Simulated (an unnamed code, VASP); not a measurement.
## One calculation of Ga36H2N36O, two programs

```
CELL_PARAMETERS angstrom
9.56700 0.00000 0.00000
0.00000 10.37000 0.00000
0.00000 0.00000 21.94410
ATOMIC_POSITIONS crystal
Ga 0.16667 0.00000 0.11393
Ga 0.00000 0.25000 0.15588
Ga 0.00003 0.00547 0.24159
Ga 0.16654 0.25626 0.28082
Ga 0.16892 0.00034 0.37095
Ga 0.99951 0.27040 0.39705
Ga 0.16667 0.50000 0.11393
Ga 0.00000 0.75000 0.15588
Ga 0.99982 0.50713 0.24147
Ga 0.16870 0.75727 0.28275
Ga 0.16089 0.50918 0.36856
Ga 0.00171 0.77025 0.39718
Ga 0.50000 0.00000 0.11393
Ga 0.33333 0.25000 0.15588
Ga 0.33333 0.00568 0.24143
Ga 0.50012 0.25624 0.28083
Ga 0.49772 0.00035 0.37097
Ga 0.33331 0.26117 0.39801
Ga 0.50000 0.50000 0.11393
Ga 0.33333 0.75000 0.15588
Ga 0.33332 0.50763 0.24085
Ga 0.49793 0.75726 0.28277
Ga 0.50582 0.50910 0.36854
Ga 0.33348 0.76397 0.41313
Ga 0.83333 0.00000 0.11393
Ga 0.66667 0.25000 0.15588
Ga 0.66660 0.00546 0.24159
Ga 0.83333 0.25715 0.28121
Ga 0.83332 0.00284 0.37100
Ga 0.66718 0.27034 0.39705
Ga 0.83333 0.50000 0.11393
Ga 0.66667 0.75000 0.15588
Ga 0.66684 0.50712 0.24146
Ga 0.83328 0.75631 0.28137
Ga 0.83333 0.50484 0.37182
Ga 0.66486 0.77022 0.39727
N 0.16667 0.18850 0.11393
N 0.00000 0.43850 0.15588
N 0.99985 0.19316 0.24272
N 0.16787 0.44408 0.28259
N 0.16638 0.19133 0.36855
N 0.00087 0.44451 0.40880
N 0.16667 0.68850 0.11393
N 0.00000 0.93850 0.15588
N 0.00089 0.69370 0.24276
N 0.16686 0.94494 0.28181
N 0.16883 0.69403 0.36796
N 0.00026 0.94497 0.40799
N 0.50000 0.18850 0.11393
N 0.33333 0.43850 0.15588
N 0.33333 0.19333 0.24264
N 0.49877 0.44407 0.28257
N 0.50027 0.19135 0.36856
N 0.33332 0.44250 0.40784
N 0.50000 0.68850 0.11393
N 0.33333 0.93850 0.15588
N 0.33331 0.69360 0.24219
N 0.49977 0.94494 0.28183
N 0.49784 0.69397 0.36795
N 0.33329 0.94526 0.40914
N 0.83333 0.18850 0.11393
N 0.66667 0.43850 0.15588
N 0.66680 0.19315 0.24273
N 0.83333 0.44470 0.28257
N 0.83336 0.19133 0.36851
N 0.66582 0.44445 0.40877
N 0.83333 0.68850 0.11393
N 0.66667 0.93850 0.15588
N 0.66571 0.69369 0.24276
N 0.83332 0.94416 0.28202
N 0.83329 0.69186 0.36902
N 0.66639 0.94499 0.40799
O 0.33501 0.66931 0.48507
H 0.33326 0.48143 0.45118
H 0.33062 0.72354 0.52096
```

Alike in both runs: task single point; functional PBE; dispersion D3(BJ); k mesh 1 × 1 × 1; occupations gaussian, width 0.03 eV; no spin polarisation.

|  | VASP | unnamed code |
| --- | --- | --- |
| version | VASP 6.6.1 | unnamed code |
| potentials or method | VASP PAW PBE potentials, release 64 (Ga_d, N, O, H) | scalar-relativistic, plane waves, PAW |
| plane-wave cutoff (eV) | 520 | 420 |
| valence electrons in the cell | 656 | 656 |

The unnamed code gave:

| Item | Value |
| --- | --- |
| gap on the k mesh at the Fermi level (eV) | 0.71 |
| rms of the force components (eV/Å) | 0.509 |

Q: What did VASP give for the same quantities?

A: gap on the k mesh at the Fermi level (eV): 0.69; rms of the force components (eV/Å): 0.507.

The k mesh is coarse, so the values compare programs but aren't converged.

Run times:

- unnamed code: 2.9 s of wall time on 1 NVIDIA H100 GPU, with 4 threads of an AMD EPYC 7R13 (Zen 3).

Each time is that of a single run on a shared host, so it is rough. A run may also have computed things that aren't shown. The unnamed code was a development build. These times show the scale of the cost.
